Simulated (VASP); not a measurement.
# CsPdCl3 (Pm-3m) in VASP: further runs

Runs on CsPdCl3. Level: LDA. Tasks: single point.

Everything below comes from runs of VASP 6.6.1. Logs are shortened: lines on timing, memory, paths and dates and some standing lists are left out, and cuts for length are marked.

## 1. The cell of the first run

It takes space group Pm-3m (No. 221, cubic). Conventional cell: a = 5.097 Å, b = 5.097 Å, c = 5.097 Å, α = 90.00°, β = 90.00°, γ = 90.00°. Cs (site symmetry m-3m) has 12 Cl at 3.60 Å and 8 Pd at 4.41 Å within 4.7 Å. Pd (site symmetry m-3m) has 6 Cl at 2.55 Å within 3.4 Å. Cl (site symmetry 4/mmm) has 2 Pd at 2.55 Å within 3.4 Å.

## 2. Single point, LDA

The input, INCAR:

```
  PREC = Accurate
  ENCUT = 500
  EDIFF = 1E-6
  ISMEAR = 1
  SIGMA = 0.1
  LREAL = False
  LASPH = True
  NELM = 120
  ALGO = Normal
  ISIF = 2
  LWAVE = False
  LCHARG = False
  NBANDS = 28
  GGA_COMPAT = False
```

The input, KPOINTS:

```
regular mesh
0
Gamma
  5 5 5
```

The input, POSCAR:

```
CsPdCl3
1.0
    5.0967562620      0.0000000000      0.0000000000
    0.0000000000      5.0967562620      0.0000000000
    0.0000000000      0.0000000000      5.0967562620
Cs Pd Cl
1 1 3
Direct
    0.5000000000      0.5000000000      0.5000000000
    0.0000000000      0.0000000000      0.0000000000
    0.0000000000      0.0000000000      0.5000000000
    0.5000000000      0.0000000000      0.0000000000
    0.0000000000      0.5000000000      0.0000000000
```

Potentials or basis: VASP PAW LDA potentials, release 64 (Cs_sv, Pd, Cl).

Started as:

```
$ cat potpaw_LDA.64/Cs_sv/POTCAR potpaw_LDA.64/Pd/POTCAR potpaw_LDA.64/Cl/POTCAR > POTCAR
$ mpirun -np 1 vasp_std > vasp.out
```

OUTCAR:

```text
PREC = Accurate
   ENCUT = 500
   EDIFF = 1E-6
   ISMEAR = 1
   LREAL = False
   LASPH = True
   NELM = 120
   ISIF = 2

 ion  position               nearest neighbor table
   1  0.500  0.500  0.500-
   2  0.000  0.000  0.000-   3 2.55   4 2.55   5 2.55   3 2.55   5 2.55   4 2.55
   3  0.000  0.000  0.500-   2 2.55   2 2.55
   4  0.500  0.000  0.000-   2 2.55   2 2.55
   5  0.000  0.500  0.000-   2 2.55   2 2.55

  LATTYP: Found a simple cubic cell.
 ALAT       =     5.0967562620

  Lattice vectors:

 A1 = (   5.0967562620,   0.0000000000,   0.0000000000)
 A2 = (   0.0000000000,   5.0967562620,   0.0000000000)
 A3 = (   0.0000000000,   0.0000000000,   5.0967562620)

Analysis of symmetry for initial positions (statically):
=====================================================================
 Subroutine PRICEL returns:
 Original cell was already a primitive cell.

 Routine SETGRP: Setting up the symmetry group for a
 simple cubic supercell.

 Subroutine GETGRP returns: Found 48 space group operations
 (whereof 48 operations were pure point group operations)
 out of a pool of 48 trial point group operations.

The static configuration has the point symmetry O_h .

Analysis of symmetry for dynamics (positions and initial velocities):
=====================================================================
 Subroutine PRICEL returns:
 Original cell was already a primitive cell.

 Routine SETGRP: Setting up the symmetry group for a
 simple cubic supercell.

 Subroutine GETGRP returns: Found 48 space group operations
 (whereof 48 operations were pure point group operations)
 out of a pool of 48 trial point group operations.

The dynamic configuration has the point symmetry O_h .

 Subroutine INISYM returns: Found 48 space group operations
 (whereof 48 operations are pure point group operations),
 and found     1 'primitive' translations

----------------------------------------------------------------------------------------

                                     Primitive cell

  volume of cell :     132.3981

  direct lattice vectors                    reciprocal lattice vectors
     5.096756262  0.000000000  0.000000000     0.196203222  0.000000000  0.000000000
     0.000000000  5.096756262  0.000000000     0.000000000  0.196203222  0.000000000
     0.000000000  0.000000000  5.096756262     0.000000000  0.000000000  0.196203222

  length of vectors
     5.096756262  5.096756262  5.096756262     0.196203222  0.196203222  0.196203222

  position of ions in fractional coordinates (direct lattice)
     0.500000000  0.500000000  0.500000000
     0.000000000  0.000000000  0.000000000
     0.000000000  0.000000000  0.500000000
     0.500000000  0.000000000  0.000000000
     0.000000000  0.500000000  0.000000000

  ion indices of the primitive-cell ions
   primitive index   ion index
                 1           1
                 2           2
                 3           3
                 4           4
                 5           5

----------------------------------------------------------------------------------------

 KPOINTS: regular mesh

Automatic generation of k-mesh.
 Grid dimensions read from file:
 generate k-points for:    5    5    5

 Generating k-lattice:

  Cartesian coordinates                     Fractional coordinates (reciprocal lattice)
     0.039240644  0.000000000  0.000000000     0.200000000  0.000000000  0.000000000
     0.000000000  0.039240644  0.000000000     0.000000000  0.200000000  0.000000000
     0.000000000  0.000000000  0.039240644     0.000000000  0.000000000  0.200000000

  Length of vectors
     0.039240644  0.039240644  0.039240644

  Shift w.r.t. Gamma in fractional coordinates (k-lattice)
     0.000000000  0.000000000  0.000000000

 Subroutine IBZKPT returns following result:
 ===========================================

 Found     10 irreducible k-points:

 Following reciprocal coordinates:
            Coordinates               Weight
  0.000000  0.000000  0.000000      1.000000
  0.200000  0.000000  0.000000      6.000000
  0.400000  0.000000  0.000000      6.000000
  0.200000  0.200000  0.000000     12.000000
  0.400000  0.200000  0.000000     24.000000
  0.400000  0.400000  0.000000     12.000000
  0.200000  0.200000  0.200000      8.000000
  0.400000  0.200000  0.200000     24.000000
  0.400000  0.400000  0.200000     24.000000
  0.400000  0.400000  0.400000      8.000000
   k-points           NKPTS =     10   k-points in BZ     NKDIM =     10   number of bands    NBANDS=     28
   number of dos      NEDOS =    301   number of ions     NIONS =      5
   total plane-waves  NPLWV =  64000
   dimension x,y,z NGX =    40 NGY =   40 NGZ =   40
   dimension x,y,z NGXF=    80 NGYF=   80 NGZF=   80
   ions per type =               1   1   3
   NGX,Y,Z   is equivalent  to a cutoff of  13.05, 13.05, 13.05 a.u.
   NGXF,Y,Z  is equivalent  to a cutoff of  26.09, 26.09, 26.09 a.u.
 SYSTEM =  unknown system
   PREC   = accura    normal or accurate (medium, high low for compatibility)
   ISTART =      0    job   : 0-new  1-cont  2-samecut
   ICHARG =      2    charge: 1-file 2-atom 10-const
   ISPIN  =      1    spin polarized calculation?
   LNONCOLLINEAR =      F non collinear calculations
   LSORBIT =      F    spin-orbit coupling
   LASPH  =      T    aspherical Exc in radial PAW
   ENCUT  =  500.0 eV  36.75 Ry    6.06 a.u.   9.29  9.29  9.29*2*pi/ulx,y,z
   NELM   =    120;   NELMIN=  2; NELMDL= -5     # of ELM steps
   EDIFF  = 0.1E-05   stopping-criterion for ELM
   LREAL  =      F    real-space projection
   EDIFFG = 0.1E-04   stopping-criterion for IOM
   NSW    =      0    number of steps for IOM
   IBRION =     -1    ionic relax: 0-MD 1-quasi-New 2-CG
   NFREE  =      0    steps in history (QN), initial steepest desc. (CG)
   ISIF   =      2    stress and relaxation
   ISYM   =      2    0-nonsym 1-usesym 2-fastsym
   POTIM  = 0.5000    time-step for ionic-motion
   TEBEG  =    0.0;   TEEND  =   0.0 temperature during run
   PSTRESS=    0.0 pullay stress
   NELECT =      40.0000    total number of electrons
   NUPDOWN=      -1.0000    fix difference up-down
   EMIN   =  10.00;   EMAX   =-10.00  energy-range for DOS
   EFERMI =   0.00;   METHOD = LEGACY
   ISMEAR =     1;   SIGMA  =   0.10  broadening in eV -4-tet -1-fermi 0-gaus
   EFERMI_NEDOS =   21; number of points for ismear=-14 and -15
   IALGO  =     38    algorithm
   IMIX   =      4    mixing-type and parameters
     AMIX     =   0.40;   BMIX     =  1.00
     AMIX_MAG =   1.60;   BMIX_MAG =  1.00
  volume/ion in A,a.u.               =      26.48       178.69
  Fermi-wavevector in a.u.,A,eV,Ry     =   1.098502  2.075868 16.418249  1.206707
  Thomas-Fermi vector in A             =   2.234881
   LORBIT       =      0    0 simple, 1 ext, 2 COOP (PROOUT), +10 PAW based schemes
   GGA     = CA    functional components
   LHFCALC =     F    Hartree Fock is set to
   AEXX    =    0.0000 exact exchange contribution
   IVDW    =     0    specifies the selected vdW correction
   LEPSILON=     F    determine dielectric tensor
   LRPA    =     F    only Hartree local field effects (RPA)
 non-spin polarized calculation
 Methfessel and Paxton  Order N= 1 SIGMA  =   0.10
  energy-cutoff  :      500.00
  volume of cell :      132.40
 maximum number of plane-waves:      3407
 NGX is ok and might be reduce to    40

 number of electron      40.0000014 magnetization

 Free energy of the ion-electron system (eV)
  ---------------------------------------------------
  ext. energy  EPLUGINS =         0.00000000
  ---------------------------------------------------
  free energy    TOTEN  =       -19.83215160 eV

  energy without entropy =      -19.83633405  energy(sigma->0) =      -19.83354575

 E-fermi :   1.5552     XC(G=0):  -9.4165

 val. band max:        1.4961552498   @ k =   0.2000   0.2000   0.0000
 cond. band min:       1.7105907178   @ k =   0.4000   0.4000   0.2000
 fundamental gap:      0.2144354680
 Fermi energy:         1.5551874594

 k-point     1 :       0.0000    0.0000    0.0000
  band No.  band energies     occupation
      1     -17.9148      2.00000
      2     -12.8665      2.00000
      3     -12.2553      2.00000
      4     -12.2553      2.00000
      5      -4.8869      2.00000
      6      -4.8869      2.00000
[... 20 lines left out ...]
     27       8.4444      0.00000
     28       8.4444      0.00000

 k-point     2 :       0.2000    0.0000    0.0000
  band No.  band energies     occupation
      1     -17.9096      2.00000
      2     -12.8215      2.00000
      3     -12.2848      2.00000
      4     -12.2526      2.00000
      5      -4.8550      2.00000
      6      -4.8550      2.00000
[... 20 lines left out ...]
     27       8.8322      0.00000
     28       8.8322      0.00000

 k-point     3 :       0.4000    0.0000    0.0000
  band No.  band energies     occupation
      1     -17.9014      2.00000
      2     -12.7391      2.00000
      3     -12.3406      2.00000
      4     -12.2483      2.00000
      5      -4.8009      2.00000
      6      -4.8009      2.00000
[... 20 lines left out ...]
     27       9.6890      0.00000
     28       9.6890      0.00000

 k-point     4 :       0.2000    0.2000    0.0000
  band No.  band energies     occupation
      1     -17.9050      2.00000
      2     -12.7723      2.00000
      3     -12.2959      2.00000
      4     -12.2668      2.00000
      5      -4.8857      2.00000
      6      -4.8241      2.00000
[... 20 lines left out ...]
     27       8.9221      0.00000
     28       9.2311      0.00000

 k-point     5 :       0.4000    0.2000    0.0000
  band No.  band energies     occupation
      1     -17.8975      2.00000
      2     -12.6790      2.00000
      3     -12.3461      2.00000
      4     -12.2697      2.00000
      5      -4.8516      2.00000
      6      -4.7857      2.00000
[... 20 lines left out ...]
     27       9.7435      0.00000
     28       9.7936      0.00000

 k-point     6 :       0.4000    0.4000    0.0000
  band No.  band energies     occupation
      1     -17.8912      2.00000
      2     -12.5527      2.00000
      3     -12.3596      2.00000
      4     -12.3273      2.00000
      5      -4.8924      2.00000
      6      -4.8567      2.00000
[... 20 lines left out ...]
     27       9.7940      0.00000
     28       9.8502      0.00000

 k-point     7 :       0.2000    0.2000    0.2000
  band No.  band energies     occupation
      1     -17.9008      2.00000
      2     -12.7214      2.00000
      3     -12.2916      2.00000
      4     -12.2916      2.00000
      5      -4.8938      2.00000
      6      -4.8938      2.00000
[... 20 lines left out ...]
     27       9.1966      0.00000
     28       9.5300      0.00000

 k-point     8 :       0.4000    0.2000    0.2000
  band No.  band energies     occupation
      1     -17.8940      2.00000
      2     -12.6227      2.00000
      3     -12.3466      2.00000
      4     -12.2847      2.00000
      5      -4.9080      2.00000
      6      -4.8829      2.00000
[... 20 lines left out ...]
     27       9.5052      0.00000
     28      10.3202      0.00000

 k-point     9 :       0.4000    0.4000    0.2000
  band No.  band energies     occupation
      1     -17.8883      2.00000
      2     -12.5054      2.00000
      3     -12.3530      2.00000
      4     -12.3280      2.00000
      5      -4.9644      2.00000
      6      -4.9580      2.00000
[... 20 lines left out ...]
     27       9.7649      0.00000
     28       9.8820      0.00000

 k-point    10 :       0.4000    0.4000    0.4000
  band No.  band energies     occupation
      1     -17.8836      2.00000
      2     -12.4134      2.00000
      3     -12.3422      2.00000
      4     -12.3422      2.00000
      5      -5.0757      2.00000
      6      -5.0757      2.00000
[... 20 lines left out ...]
     27       9.9994      0.00000
     28       9.9994      0.00000

------------------------ aborting loop because EDIFF is reached ----------------------------------------

  FORCE on cell =-STRESS in cart. coord.  units (eV):
  Direction    XX          YY          ZZ          XY          YZ          ZX
  --------------------------------------------------------------------------------------
  -------------------------------------------------------------------------------------
  Total       -4.7222696     -4.7222696     -4.7222696      0.0000000      0.0000000     -0.0000000
  in kB      -57.1452004    -57.1452004    -57.1452004      0.0000000      0.0000000     -0.0000000
  external PRESSURE =     -57.1452004 kB  Pullay stress =       0.0000000 kB

 VOLUME and BASIS-vectors are now :
 -----------------------------------------------------------------------------
  energy-cutoff  :      500.00
  volume of cell :      132.40
      direct lattice vectors                 reciprocal lattice vectors
     5.096756262  0.000000000  0.000000000     0.196203222  0.000000000  0.000000000
     0.000000000  5.096756262  0.000000000     0.000000000  0.196203222  0.000000000
     0.000000000  0.000000000  5.096756262     0.000000000  0.000000000  0.196203222

 POSITION                                       TOTAL-FORCE (eV/Angst)
 -----------------------------------------------------------------------------------
      2.54838      2.54838      2.54838         0.000000      0.000000      0.000000
      0.00000      0.00000      0.00000         0.000000      0.000000      0.000000
      0.00000      0.00000      2.54838         0.000000      0.000000      0.000000
      2.54838      0.00000      0.00000         0.000000      0.000000      0.000000
      0.00000      2.54838      0.00000         0.000000      0.000000      0.000000
 -----------------------------------------------------------------------------------
    total drift:                                0.000000      0.000000     -0.000000

  FREE ENERGIE OF THE ION-ELECTRON SYSTEM (eV)
  ---------------------------------------------------
  free  energy   TOTEN  =       -19.8321516012 eV

  energy  without entropy=      -19.8363340547  energy(sigma->0) =      -19.83354575
```

Wall time 25 s (1 thread of Intel Xeon 8481C, shared host); peak memory 0.21 GiB.

What came out:

| Property | Result |
| --- | --- |
| Free energy | -19.8322 eV |
| Pressure | -5.7 GPa |
| Band gap on the k mesh | zero (bands 20 and 21 overlap by 2.80 eV) |

Caveat: the cell stands under tension; spin-orbit coupling is left out, which moves the levels of the heavy elements.

## 3. Single point, LDA

This run uses another cell than the first one, of 25.96 Å³/atom.

The input, INCAR:

```
ALGO = Normal
EDIFF = 1E-6
ENCUT = 500
GGA_COMPAT = False
ISIF = 2
ISMEAR = 1
LASPH = True
LCHARG = False
LREAL = False
LWAVE = False
NBANDS = 28
NELM = 120
PREC = Accurate
SIGMA = 0.1
```

The input, KPOINTS:

```
k-points
0
Gamma
  5 5 5
```

POSCAR, as its differences from that of step 2:

```diff
@@ -2,5 +2,5 @@
 1.0
-    5.0967562620      0.0000000000      0.0000000000
-    0.0000000000      5.0967562620      0.0000000000
-    0.0000000000      0.0000000000      5.0967562620
+    5.0632240000      0.0000000000      0.0000000000
+    0.0000000000      5.0632240000      0.0000000000
+    0.0000000000      0.0000000000      5.0632240000
 Cs Pd Cl
```

Potentials or basis: VASP PAW LDA potentials, release 64 (Cs_sv, Pd, Cl).

Started as:

```
$ cat potpaw_LDA.64/Cs_sv/POTCAR potpaw_LDA.64/Pd/POTCAR potpaw_LDA.64/Cl/POTCAR > POTCAR
$ mpirun -np 1 vasp_std > vasp.out
```

Wall time 39 s (1 thread of Intel Xeon 8481C, shared host); peak memory 0.21 GiB.

Results (log left out):

```yaml
Free_energy: -19.9193 eV
Pressure: -5.1 GPa
Band_gap_on_the_k_mesh: zero (bands 20 and 21 overlap by 2.89 eV)
```

Levels at points of the mesh, in eV from the Fermi level:
| k point | band 18 | band 19 | band 20 | band 21 | band 22 | band 23 |
| --- | --- | --- | --- | --- | --- | --- |
| (0.00, 0.00, 0.00) | -1.59 | -1.34 | -1.34 | -1.34 | 3.32 | 5.17 |

Caveat: the cell stands under tension; spin-orbit coupling is left out, which moves the levels of the heavy elements.

(Continued in part 2 of 2.)

The gap in the log of VASP goes by the Fermi energy; the results here count the filled bands.